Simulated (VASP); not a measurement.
Write the native input for VASP 6.6.1 that does the following.

```
Task                   : single point
Functional             : PBEsol
Potentials or basis    : VASP PAW PBE potentials, release 64 (Pd, Lu, Pb_d)
Cutoff                 : 520 eV
k mesh                 : 2 × 2 × 2
Occupations            : gaussian, width 0.1 eV
Spin                   : no spin polarisation
Dipole correction      : no
Further INCAR settings : LREAL = Auto; ALGO = Normal; EDIFF = 1e-06; NBANDS = 176
```

The structure of Lu8Pd8Pb3 (a cell with a defect) lies in POSCAR:

```
Lu8Pd8Pb3
1.0
    7.5970045000      0.0000000000      0.0000000000
    0.0000000000      7.5970045000      0.0000000000
    0.0000000000      0.0000000000      7.0309570600
Pd Lu Pb
8 8 3
Direct
    0.3608309038      0.8810048750     -0.0186849385
    0.1185650213      0.3602454099      0.0212116215
    0.6393409402      0.1180177003     -0.0186909120
    0.8815473257      0.6387801929      0.0212484586
    0.3644086297      0.8775603595      0.5207444689
    0.1219896605      0.3638284010      0.4818189005
    0.6356443517      0.1214932807      0.5207561316
    0.8781159732      0.6351294119      0.4817691206
    0.1880787355      0.6648128219      0.2529348401
    0.3532959603      0.1708289103      0.2511363652
    0.8120421674      0.3341463073      0.2529543254
    0.6468416598      0.8282629028      0.2511468901
    0.1712644767      0.6463101345      0.7513786466
    0.3346979721      0.1875175933      0.7495990880
    0.8288029841      0.3527286314      0.7513730997
    0.6654463611      0.8115102472      0.7495753359
    0.0000912202     -0.0004871657      0.0013834532
    0.5001027708      0.4995525539      0.0012570124
    0.5000814466      0.4995066147      0.5012506790
```

The input as run:

INCAR

```
SYSTEM = Lu8Pd8Pb3
PREC = Accurate ; ENCUT = 520
EDIFF = 1E-6 ; ISMEAR = 0
SIGMA = 0.1 ; LREAL = Auto
LASPH = .TRUE. ; NELM = 80
ALGO = Normal ; ISIF = 2
LWAVE = .FALSE. ; LCHARG = .TRUE.
GGA = PS ; LELF = .TRUE.
LVHAR = .TRUE. ; NBANDS = 176
```

KPOINTS

```
regular mesh
0
G
  2 2 2
  0 0 0
```

Potentials or basis: VASP PAW PBE potentials, release 64 (Pd, Lu, Pb_d).

The run is started by

```console
$ cat potpaw_PBE.64/Pd/POTCAR potpaw_PBE.64/Lu/POTCAR potpaw_PBE.64/Pb_d/POTCAR > POTCAR
$ mpirun -np 1 vasp_std > vasp.out
```

It gave:

```yaml
Pressure: 1.8 GPa
Largest_force: 0.015 eV/Å
Band_gap_on_the_k_mesh: zero (bands 161 and 162 overlap by 0.46 eV)
```

Caveat: the k points lie up to 0.45 Å⁻¹ apart; the PAW data sets were made with another functional, which shifts forces and pressure a little; spin-orbit coupling is left out, which moves the levels of the heavy elements.

Wall time 48 min on 1 thread of Oxide Virtual Turin-like Processor, with other jobs on the host, peak memory 0.66 GiB.
